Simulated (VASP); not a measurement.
**BaTiO3: single point with PBE**

BaTiO3:

```
Ba Ti O
1.0
     3.95601    0.00000    0.00000
     0.00000    2.96903    3.02162
     0.00000   -2.96903    3.02162
Ba Ti O
1 1 3
Direct
  0.00000 0.01995 0.01995
  0.50000 0.53632 0.53632
  0.00000 0.48087 0.48087
  0.50000 0.49372 0.96537
  0.50000 0.96537 0.49372
```

```json
{"Program": "VASP 6.6.1", "Task": "single point", "Functional": "PBE", "Potentials or basis": "VASP PAW PBE potentials, release 64 (Ba_sv, Ti_sv, O)", "Cutoff": "520 eV", "k mesh": "8 × 8 × 8", "Occupations": "gaussian, width 0.02 eV", "Spin": "no spin polarisation", "Dipole correction": "no", "Further INCAR settings": "ALGO = Normal; EDIFF = 1e-06; NBANDS = 28"}
```

| Quantity | Value |
| --- | --- |
| Pressure | -2.6 GPa |
| Largest force | 0.111 eV/Å |
| Band gap on the k mesh | 2.67 eV (least direct gap 3.35 eV) |

Forces on the atoms (eV/Å):
```
Ba   0.000  0.000 -0.063
Ti   0.000  0.000 -0.111
O    0.000  0.000  0.028
O    0.000 -0.041  0.073
O    0.000  0.041  0.073
```

Stress tensor (GPa, compression positive):
```
-2.71  0.00  0.00
 0.00 -2.50  0.00
 0.00  0.00 -2.57
```

Levels at points of the mesh, in eV from the valence-band top:
```tsv
k point	band 16	band 17	band 18	band 19	band 20	band 21	band 22	band 23	band 24	band 25
(0.00, 0.00, 0.00)	-1.48	-1.16	-1.02	-0.83	-0.68	2.67	3.07	3.20	4.41	4.57
(0.50, 0.00, 0.00)	-2.20	-1.58	-1.53	-1.46	-1.29	3.04	3.59	4.07	4.39	5.24
(0.00, 0.50, 0.00)	-1.86	-1.67	-1.57	-1.23	-0.87	2.95	3.73	3.81	4.53	5.78
(0.50, 0.50, 0.00)	-2.47	-1.70	-1.02	-0.92	-0.07	3.72	3.79	4.15	4.42	7.03
(0.00, 0.50, 0.50)	-2.40	-1.52	-1.10	-0.89	-0.49	3.69	3.85	3.93	5.16	6.83
(0.50, 0.50, 0.50)	-2.48	-2.36	-0.44	-0.08	0.00	3.99	4.06	4.37	5.84	6.12
```

Wall time 6.5 min on 1 thread of Intel Xeon 8259CL, with other jobs on the host, peak memory 0.33 GiB.

Caveat: spin-orbit coupling is left out, which moves the levels of the heavy elements. A k mesh can miss the band edges.
